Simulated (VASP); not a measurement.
SiCl5: relaxation of cell and atoms with PBE

SiCl5:

```
CELL_PARAMETERS angstrom
3.65534 0.00000 0.00000
-1.82767 3.16562 0.00000
0.00000 0.00000 13.74399
ATOMIC_POSITIONS crystal
Si 0.66667 0.33333 0.50000
Cl 0.00000 0.00000 0.61800
Cl 0.66667 0.33333 0.86429
Cl 0.00000 0.00000 0.00000
Cl 0.66667 0.33333 0.13571
Cl 0.00000 0.00000 0.38200
```

The cell was generated, and may not be a known phase.

- Program: VASP 6.6.1
- Task: relaxation of cell and atoms
- Functional: PBE
- Potentials or basis: VASP PAW PBE potentials, release 64 (Si, Cl)
- Cutoff: 500 eV
- k mesh: 12 × 12 × 4
- Occupations: gaussian, width 0.1 eV
- Spin: no spin polarisation
- Dipole correction: no
- Further INCAR settings: ALGO = Normal; EDIFF = 1e-07; IBRION = 2; EDIFFG = -0.01; NSW = 100; ISIF = 3

```
Relaxed volume                        : 26.40 Å³/atom
Relaxed cell                          : a = 3.645 Å, b = 3.645 Å, c = 13.764 Å, α = 90.00°, β = 90.00°, γ = 120.00°
Space group after relaxing (to 0.1 Å) : P-6m2 (No. 187)
Energy gained by relaxing             : 0.1 meV/atom
Ionic steps                           : 4
Pressure after relaxing               : 0.0 GPa
Largest force after relaxing          : 0.005 eV/Å
Band gap on the k mesh                : zero (an odd number of electrons rules out a gap without spin polarisation)
```

Forces on the atoms (eV/Å):
```
Si   0.000  0.000  0.000
Cl   0.000  0.000 -0.002
Cl   0.000  0.000 -0.005
Cl   0.000  0.000  0.000
Cl   0.000  0.000  0.005
Cl   0.000  0.000  0.002
```

Step by step:
```csv
step,energy change (eV),largest force (eV/Å),pressure (GPa),volume (Å³)
1,0.0000,0.0116,-0.05,159.04
2,-0.0001,0.0117,-0.03,158.84
3,-0.0003,0.0116,0.02,158.32
4,-0.0003,0.0053,-0.01,158.40
```

Final structure:
```
Si Cl
1.0
     3.64533    0.00000    0.00000
    -1.82267    3.15695    0.00000
     0.00000    0.00000   13.76402
Si Cl
1 5
Cartesian
  1.8227 1.0523 6.8820
  0.0000 0.0000 8.5089
  1.8227 1.0523 11.8931
  3.6453 0.0000 13.7640
  1.8227 1.0523 1.8709
  3.6453 0.0000 5.2551
```

Levels at points of the mesh, in eV from the Fermi level:
| k point | band 15 | band 16 | band 17 | band 18 | band 19 | band 20 | band 21 | band 22 | band 23 |
| --- | --- | --- | --- | --- | --- | --- | --- | --- | --- |
| (0.00, 0.00, 0.00) | -1.74 | -0.69 | -0.69 | -0.60 | -0.19 | -0.19 | -0.11 | 2.97 | 3.63 |
| (0.50, 0.00, 0.00) | -2.00 | -1.45 | -1.12 | -0.83 | -0.19 | -0.06 | 0.05 | 2.07 | 3.78 |
| (0.00, 0.00, 0.50) | -1.61 | -0.82 | -0.69 | -0.69 | -0.19 | -0.19 | 0.00 | 2.96 | 3.63 |
| (0.50, 0.00, 0.50) | -1.89 | -1.52 | -1.12 | -0.86 | -0.16 | -0.03 | 0.05 | 2.06 | 3.78 |

Run time: 14 min on 1 thread of Oxide Virtual Turin-like Processor, with other jobs on the host, peak memory 0.33 GiB.

Caveat: this functional lacks dispersion, which binds layers or chains, so the pressure and a relaxed spacing across them are unreliable; an odd number of electrons without spin polarisation forces a metal; a magnetic or distorted state may lie lower.
